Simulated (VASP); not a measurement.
LuSe, 2 atoms in the cell. Symmetry: Fm-3m, No. 225, cubic system. Conventional cell: a = 5.571 Å, b = 5.571 Å, c = 5.571 Å, α = 90.00°, β = 90.00°, γ = 90.00°. Within 3.7 Å of Se (site symmetry m-3m) lie 6 Lu at 2.79 Å. Within 3.7 Å of Lu (site symmetry m-3m) lie 6 Se at 2.79 Å. 

```yaml
Program: VASP 6.6.1
Task: single point
Functional: r2SCAN
Potentials_or_basis: VASP PAW PBE potentials, release 64 (Se, Lu)
Cutoff: 660 eV
k_mesh: 10 × 10 × 10
Occupations: fermi-dirac, width 0.1 eV
Spin: no spin polarisation
Dipole_correction: no
Further_INCAR_settings: ALGO = Normal; EDIFF = 1e-06; NBANDS = 22
```

Potentials or basis: VASP PAW PBE potentials, release 64 (Se, Lu).

Launch:

```bash
$ cat potpaw_PBE.64/Se/POTCAR potpaw_PBE.64/Lu/POTCAR > POTCAR
$ cp INCAR.step1 INCAR
$ mpirun -np 1 vasp_std > vasp.out
$ cp INCAR.step2 INCAR
$ mpirun -np 1 vasp_std > vasp.out
```

Hardware: 1 thread of Intel Xeon 8481C, with other jobs on the host.

**Question.** Estimate the wall time of this run.

**Answer.** It took 4.2 min on 1 thread of Intel Xeon 8481C, with other jobs on the host, peak memory 0.27 GiB. Counts: k points 47.
